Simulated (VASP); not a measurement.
# GaSb in VASP: single point with PBE+D3(BJ)

Aim: the single point of GaSb with PBE+D3(BJ).

Program: VASP 6.6.1. These are calculated values, not measurements. Logs are shortened: lines on timing, memory, paths and dates and some standing lists are left out, and cuts for length are marked.

### 1 The cell of the first run

The cell holds a slab with vacuum, 4 atoms: a = 4.349 Å, b = 4.349 Å, c = 18.910 Å, α = 90.00°, β = 90.00°, γ = 120.00°.

### 2 Single point, PBE+D3(BJ) (layers slid over each other)

Input file INCAR:

```
  ALGO = Normal
  DIPOL = 0.5 0.5 0.376
  EDIFF = 1E-6
  ENCUT = 400
  GGA = PE
  GGA_COMPAT = False
  IDIPOL = 3
  ISIF = 2
  ISMEAR = 0
  IVDW = 12
  LASPH = True
  LCHARG = False
  LDIPOL = True
  LREAL = False
  LWAVE = False
  NBANDS = 26
  NELM = 120
  NELMDL = -8
  PREC = Accurate
  SIGMA = 0.05
```

Input file KPOINTS:

```
k-points
0
Gamma
  6 6 1
```

Input file POSCAR:

```
GaSb
1.0
    4.3491655393      0.0000000000      0.0000000000
   -2.1745827696      3.7664878423      0.0000000000
    0.0000000000      0.0000000000     18.9102905197
Ga Sb
2 2
Direct
    0.3333333333      0.6666666667      0.2752546427
    1.0000000000      1.0000000000      0.5134924030
    0.6666666667      0.3333333333      0.2379656725
    0.6666666667      1.3333333333      0.4762034328
```

Potentials or basis: VASP PAW PBE potentials, release 64 (Ga_d, Sb).

Launch:

```bash
$ cat potpaw_PBE.64/Ga_d/POTCAR potpaw_PBE.64/Sb/POTCAR > POTCAR
$ mpirun -np 1 vasp_std > vasp.out
```

OUTCAR:

```text
EDIFF = 1E-6
   ENCUT = 400
   GGA = PE
   ISIF = 2
   ISMEAR = 0
   IVDW = 12
   LASPH = True
   LREAL = False
   NELM = 120
   NELMDL = -8
   PREC = Accurate
 IVDW          = 12

 ion  position               nearest neighbor table
   1  0.333  0.667  0.275-   3 2.61   3 2.61   3 2.61
   2  0.000  0.000  0.513-   4 2.61   4 2.61   4 2.61
   3  0.667  0.333  0.238-   1 2.61   1 2.61   1 2.61
   4  0.667  0.333  0.476-   2 2.61   2 2.61   2 2.61

  LATTYP: Found a hexagonal cell.
 ALAT       =     4.3491655393
 C/A-ratio  =     4.3480273052

  Lattice vectors:

 A1 = (   4.3491655393,   0.0000000000,   0.0000000000)
 A2 = (  -2.1745827696,   3.7664878423,   0.0000000000)
 A3 = (   0.0000000000,   0.0000000000,  18.9102905197)

Analysis of symmetry for initial positions (statically):
=====================================================================
 Subroutine PRICEL returns:
 Original cell was already a primitive cell.

 Routine SETGRP: Setting up the symmetry group for a
 hexagonal supercell.

 Subroutine GETGRP returns: Found  6 space group operations
 (whereof  6 operations were pure point group operations)
 out of a pool of 24 trial point group operations.

The static configuration has the point symmetry C_3v.

Analysis of symmetry for dynamics (positions and initial velocities):
=====================================================================
 Subroutine PRICEL returns:
 Original cell was already a primitive cell.

 Routine SETGRP: Setting up the symmetry group for a
 hexagonal supercell.

 Subroutine GETGRP returns: Found  6 space group operations
 (whereof  6 operations were pure point group operations)
 out of a pool of 24 trial point group operations.

The dynamic configuration has the point symmetry C_3v.

 Subroutine INISYM returns: Found  6 space group operations
 (whereof  6 operations are pure point group operations),
 and found     1 'primitive' translations

----------------------------------------------------------------------------------------

                                     Primitive cell

  volume of cell :     309.7710

  direct lattice vectors                    reciprocal lattice vectors
     4.349165539  0.000000000  0.000000000     0.229929165  0.132749665  0.000000000
    -2.174582770  3.766487842  0.000000000     0.000000000  0.265499330  0.000000000
     0.000000000  0.000000000 18.910290520     0.000000000  0.000000000  0.052881261

  length of vectors
     4.349165539  4.349165539 18.910290520     0.265499330  0.265499330  0.052881261

  position of ions in fractional coordinates (direct lattice)
     0.333333333  0.666666667  0.275254643
     0.000000000  0.000000000  0.513492403
     0.666666667  0.333333333  0.237965673
     0.666666667  0.333333333  0.476203433

  ion indices of the primitive-cell ions
   primitive index   ion index
                 1           1
                 2           2
                 3           3
                 4           4

----------------------------------------------------------------------------------------

 KPOINTS: k-points

Automatic generation of k-mesh.
 Grid dimensions read from file:
 generate k-points for:    6    6    1

 Generating k-lattice:

  Cartesian coordinates                     Fractional coordinates (reciprocal lattice)
     0.038321527  0.022124944  0.000000000     0.166666667  0.000000000  0.000000000
     0.000000000  0.044249888  0.000000000     0.000000000  0.166666667  0.000000000
     0.000000000  0.000000000  0.052881261     0.000000000  0.000000000  1.000000000

  Length of vectors
     0.044249888  0.044249888  0.052881261

  Shift w.r.t. Gamma in fractional coordinates (k-lattice)
     0.000000000  0.000000000  0.000000000

 Subroutine IBZKPT returns following result:
 ===========================================

 Found      7 irreducible k-points:

 Following reciprocal coordinates:
            Coordinates               Weight
  0.000000  0.000000  0.000000      1.000000
  0.166667 -0.000000  0.000000      6.000000
  0.333333  0.000000  0.000000      6.000000
  0.500000 -0.000000  0.000000      3.000000
  0.166667  0.166667  0.000000      6.000000
  0.333333  0.166667  0.000000     12.000000
  0.333333  0.333333  0.000000      2.000000
   k-points           NKPTS =      7   k-points in BZ     NKDIM =      7   number of bands    NBANDS=     26
   number of dos      NEDOS =    301   number of ions     NIONS =      4
   total plane-waves  NPLWV =  98784
   dimension x,y,z NGX =    28 NGY =   28 NGZ =  126
   dimension x,y,z NGXF=    56 NGYF=   56 NGZF=  252
   ions per type =               2   2
   NGX,Y,Z   is equivalent  to a cutoff of  10.70, 10.70, 11.08 a.u.
   NGXF,Y,Z  is equivalent  to a cutoff of  21.41, 21.41, 22.15 a.u.
 SYSTEM =  unknown system
   PREC   = accura    normal or accurate (medium, high low for compatibility)
   ISTART =      0    job   : 0-new  1-cont  2-samecut
   ICHARG =      2    charge: 1-file 2-atom 10-const
   ISPIN  =      1    spin polarized calculation?
   LNONCOLLINEAR =      F non collinear calculations
   LSORBIT =      F    spin-orbit coupling
   LASPH  =      T    aspherical Exc in radial PAW
   ENCUT  =  400.0 eV  29.40 Ry    5.42 a.u.   7.09  7.09 30.84*2*pi/ulx,y,z
   NELM   =    120;   NELMIN=  2; NELMDL= -8     # of ELM steps
   EDIFF  = 0.1E-05   stopping-criterion for ELM
   LREAL  =      F    real-space projection
[... 7 lines left out ...]
   TEBEG  =    0.0;   TEEND  =   0.0 temperature during run
   PSTRESS=    0.0 pullay stress
   NELECT =      36.0000    total number of electrons
   NUPDOWN=      -1.0000    fix difference up-down
   EMIN   =  10.00;   EMAX   =-10.00  energy-range for DOS
   EFERMI =   0.00;   METHOD = LEGACY
   ISMEAR =     0;   SIGMA  =   0.05  broadening in eV -4-tet -1-fermi 0-gaus
   EFERMI_NEDOS =   21; number of points for ismear=-14 and -15
   IALGO  =     38    algorithm
   IMIX   =      4    mixing-type and parameters
     AMIX     =   0.40;   BMIX     =  1.00
     AMIX_MAG =   1.60;   BMIX_MAG =  1.00
  volume/ion in A,a.u.               =      77.44       522.61
  Fermi-wavevector in a.u.,A,eV,Ry     =   0.798906  1.509713  8.683919  0.638250
  Thomas-Fermi vector in A             =   1.905907
   LORBIT       =      0    0 simple, 1 ext, 2 COOP (PROOUT), +10 PAW based schemes
   GGA     = PE    functional components
   LHFCALC =     F    Hartree Fock is set to
   AEXX    =    0.0000 exact exchange contribution
   IVDW    =    12    specifies the selected vdW correction
   LEPSILON=     F    determine dielectric tensor
   LRPA    =     F    only Hartree local field effects (RPA)
 non-spin polarized calculation
 Gauss-broadening in eV      SIGMA  =   0.05
  energy-cutoff  :      400.00
  volume of cell :      309.77
 maximum number of plane-waves:      5661
   NGX = 15   NGY = 15   NGZ = 61

 number of electron      36.0000037 magnetization

 dipolmoment           0.000000      0.000000     -0.063422 electrons x Angstroem

 Free energy of the ion-electron system (eV)
  ---------------------------------------------------
  ext. energy  EPLUGINS =         0.00000000
  ---------------------------------------------------
  free energy    TOTEN  =       -13.15362627 eV

  energy without entropy =      -13.15362627  energy(sigma->0) =      -13.15362627

 E-fermi :  -0.9314     XC(G=0):  -4.2363

 val. band max:       -1.1264606997   @ k =   0.3333   0.3333   0.0000
 cond. band min:      -0.7404332668   @ k =   0.0000   0.0000   0.0000
 fundamental gap:      0.3860274329
 Fermi energy:        -0.9314069938

 k-point     1 :       0.0000    0.0000    0.0000
  band No.  band energies     occupation
      1     -16.2038      2.00000
      2     -16.1507      2.00000
      3     -16.1507      2.00000
      4     -16.0910      2.00000
      5     -16.0910      2.00000
      6     -15.9956      2.00000
[... 18 lines left out ...]
     25       2.8150      0.00000
     26       2.8150      0.00000

 k-point     2 :       0.1667   -0.0000    0.0000
  band No.  band energies     occupation
      1     -16.1995      2.00000
      2     -16.1547      2.00000
      3     -16.1508      2.00000
      4     -16.0933      2.00000
      5     -16.0868      2.00000
      6     -15.9912      2.00000
[... 18 lines left out ...]
     25       3.4050      0.00000
     26       3.4923      0.00000

 k-point     3 :       0.3333    0.0000    0.0000
  band No.  band energies     occupation
      1     -16.1906      2.00000
      2     -16.1630      2.00000
      3     -16.1510      2.00000
      4     -16.0981      2.00000
      5     -16.0783      2.00000
      6     -15.9819      2.00000
[... 18 lines left out ...]
     25       4.6503      0.00000
     26       4.7166      0.00000

 k-point     4 :       0.5000   -0.0000    0.0000
  band No.  band energies     occupation
      1     -16.1858      2.00000
      2     -16.1675      2.00000
      3     -16.1512      2.00000
      4     -16.1005      2.00000
      5     -16.0739      2.00000
      6     -15.9767      2.00000
[... 18 lines left out ...]
     25       4.8966      0.00000
     26       5.0221      0.00000

 k-point     5 :       0.1667    0.1667    0.0000
  band No.  band energies     occupation
      1     -16.1926      2.00000
      2     -16.1606      2.00000
      3     -16.1514      2.00000
      4     -16.0965      2.00000
      5     -16.0809      2.00000
      6     -15.9841      2.00000
[... 18 lines left out ...]
     25       3.7033      0.00000
     26       4.0282      0.00000

 k-point     6 :       0.3333    0.1667    0.0000
  band No.  band energies     occupation
      1     -16.1842      2.00000
      2     -16.1677      2.00000
      3     -16.1523      2.00000
      4     -16.0996      2.00000
      5     -16.0752      2.00000
      6     -15.9753      2.00000
[... 18 lines left out ...]
     25       4.2821      0.00000
     26       4.9526      0.00000

 k-point     7 :       0.3333    0.3333    0.0000
  band No.  band energies     occupation
      1     -16.1763      2.00000
      2     -16.1740      2.00000
      3     -16.1534      2.00000
      4     -16.0999      2.00000
      5     -16.0744      2.00000
      6     -15.9684      2.00000
[... 18 lines left out ...]
     25       4.6741      0.00000
     26       5.0685      0.00000

------------------------ aborting loop because EDIFF is reached ----------------------------------------

 vacuum level on the upper side and lower side of the slab       (xc-potential included)        -0.351         0.325

 Edisp (eV)   -0.76595

 E8    (eV) :    -0.3690

  FORCE on cell =-STRESS in cart. coord.  units (eV):
  Direction    XX          YY          ZZ          XY          YZ          ZX
  --------------------------------------------------------------------------------------
  -------------------------------------------------------------------------------------
  Total      -0.17450    -0.17450    -0.26959    -0.00000     0.00000    -0.00000
  in kB      -0.90256    -0.90256    -1.39435    -0.00000     0.00000    -0.00000
  external pressure =       -1.07 kB  Pullay stress =        0.00 kB

 VOLUME and BASIS-vectors are now :
 -----------------------------------------------------------------------------
  energy-cutoff  :      400.00
  volume of cell :      309.77
      direct lattice vectors                 reciprocal lattice vectors
     4.349165539  0.000000000  0.000000000     0.229929165  0.132749665  0.000000000
    -2.174582770  3.766487842  0.000000000     0.000000000  0.265499330  0.000000000
     0.000000000  0.000000000 18.910290520     0.000000000  0.000000000  0.052881261

 POSITION                                       TOTAL-FORCE (eV/Angst)
 -----------------------------------------------------------------------------------
     -0.00000      2.51099      5.20515         0.000000      0.000000      0.099293
      0.00000      0.00000      9.71029        -0.000000     -0.000000      0.075123
      2.17458      1.25550      4.50000        -0.000000      0.000000     -0.041548
      2.17458      1.25550      9.00515        -0.000000      0.000000     -0.132869
 -----------------------------------------------------------------------------------
    total drift:                               -0.000002     -0.000000      0.001791

  FREE ENERGIE OF THE ION-ELECTRON SYSTEM (eV)
  ---------------------------------------------------
  free  energy   TOTEN  =       -13.9195812459 eV

  energy  without entropy=      -13.9195812452  energy(sigma->0) =      -13.91958125

 vacuum level on the upper side and lower side of the slab         3.032         3.731
```

It took 67 s on 1 thread of Intel Xeon 8481C, shared host; peak memory 0.3 GiB.

Results:

```yaml
Free_energy: -13.9196 eV
Largest_force: 0.133 eV/Å
Band_gap_on_the_k_mesh: 0.39 eV (least direct gap 0.67 eV)
Dispersion_energy_per_atom: -0.191 eV
```

Forces on the atoms (eV/Å):
```
Ga   0.000  0.000  0.099
Ga   0.000  0.000  0.075
Sb   0.000  0.000 -0.042
Sb   0.000  0.000 -0.133
```

Caveat: the cell differs from its parent crystal (layers slid over each other); semilocal functionals underestimate gaps, and a narrow one can read as zero; spin-orbit coupling is left out, which moves the levels of the heavy elements.
